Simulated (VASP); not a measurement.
Wanted: the native input for a VASP 6.6.1 run.

- Task: single point
- Functional: LDA
- Potentials or basis: VASP PAW LDA potentials, release 64 (Cs_sv, In_d, Ag, Br)
- Cutoff: 400 eV
- k mesh: 3 × 3 × 3
- Occupations: gaussian, width 0.01 eV
- Spin: no spin polarisation
- Dipole correction: no
- k mesh for the DOS: 5 × 5 × 5
- Occupations for the DOS: tetrahedron
- Further INCAR settings: ALGO = Normal; EDIFF = 1e-06

Crystal: Cs2InAgBr6.

```
Cs In Ag Br
1.0
     0.00000    5.61200    5.61200
     5.61200    0.00000    5.61200
     5.61200    5.61200    0.00000
Cs In Ag Br
2 1 1 6
Direct
  0.75000 0.75000 0.75000
  0.25000 0.25000 0.25000
  0.00000 0.00000 0.00000
  0.50000 0.50000 0.50000
  0.75599 0.24400 0.24400
  0.24400 0.24400 0.75599
  0.75599 0.75599 0.24400
  0.24400 0.75599 0.24400
  0.75599 0.24400 0.75599
  0.24400 0.75599 0.75599
```

The input as run:

POSCAR

```
Cs2InAgBr6
1.0
    0.0000000000      5.6119980000      5.6119980000
    5.6119980000      0.0000000000      5.6119980000
    5.6119980000      5.6119980000      0.0000000000
Cs In Ag Br
2 1 1 6
Direct
    0.7500000000      0.7500000000      0.7500000000
    0.2500000000      0.2500000000      0.2500000000
    0.0000000000      0.0000000000      0.0000000000
    0.5000000000      0.5000000000      0.5000000000
    0.7559950000      0.2440050000      0.2440050000
    0.2440050000      0.2440050000      0.7559950000
    0.7559950000      0.7559950000      0.2440050000
    0.2440050000      0.7559950000      0.2440050000
    0.7559950000      0.2440050000      0.7559950000
    0.2440050000      0.7559950000      0.7559950000
```

INCAR.step1

```
PREC = Accurate
ENCUT = 400
EDIFF = 1E-6
ISMEAR = 0
SIGMA = 0.01
LREAL = F
LASPH = T
NELM = 120
ALGO = Normal
ISIF = 2
LWAVE = F
LCHARG = T
LMAXMIX = 4
GGA = CA
NBANDS = 53
GGA_COMPAT = F
NEDOS = 2001
LORBIT = 11
```

KPOINTS.step1

```
regular mesh
0
Gamma
  3 3 3
```

INCAR.step2

```
PREC = Accurate
ENCUT = 400
EDIFF = 1E-6
ISMEAR = -5
SIGMA = 0.01
LREAL = F
LASPH = T
NELM = 120
ALGO = Normal
ISIF = 2
LWAVE = F
LCHARG = F
LMAXMIX = 4
GGA = CA
LORBIT = 11
NEDOS = 1001
ICHARG = 11
GGA_COMPAT = F
```

KPOINTS.step2

```
regular mesh
0
Gamma
  5 5 5
```

Potentials or basis: VASP PAW LDA potentials, release 64 (Cs_sv, In_d, Ag, Br).

Launch:

```bash
$ cat potpaw_LDA.64/Cs_sv/POTCAR potpaw_LDA.64/In_d/POTCAR potpaw_LDA.64/Ag/POTCAR potpaw_LDA.64/Br/POTCAR > POTCAR
$ cp INCAR.step1 INCAR
$ cp KPOINTS.step1 KPOINTS
$ mpirun -np 1 vasp_std > vasp.out
$ cp INCAR.step2 INCAR
$ cp KPOINTS.step2 KPOINTS
$ mpirun -np 1 vasp_std > vasp.out
```

It gave:

The valence electrons inside the program's atomic spheres are Cs 6.54; In 11.21; Ag 9.68; Br 4.84.

It took 4 min on 1 thread of Intel(R) Xeon(R) Platinum 8375C CPU @ 2.90GHz (Ice Lake) (shared host), peak memory 0.33 GiB.
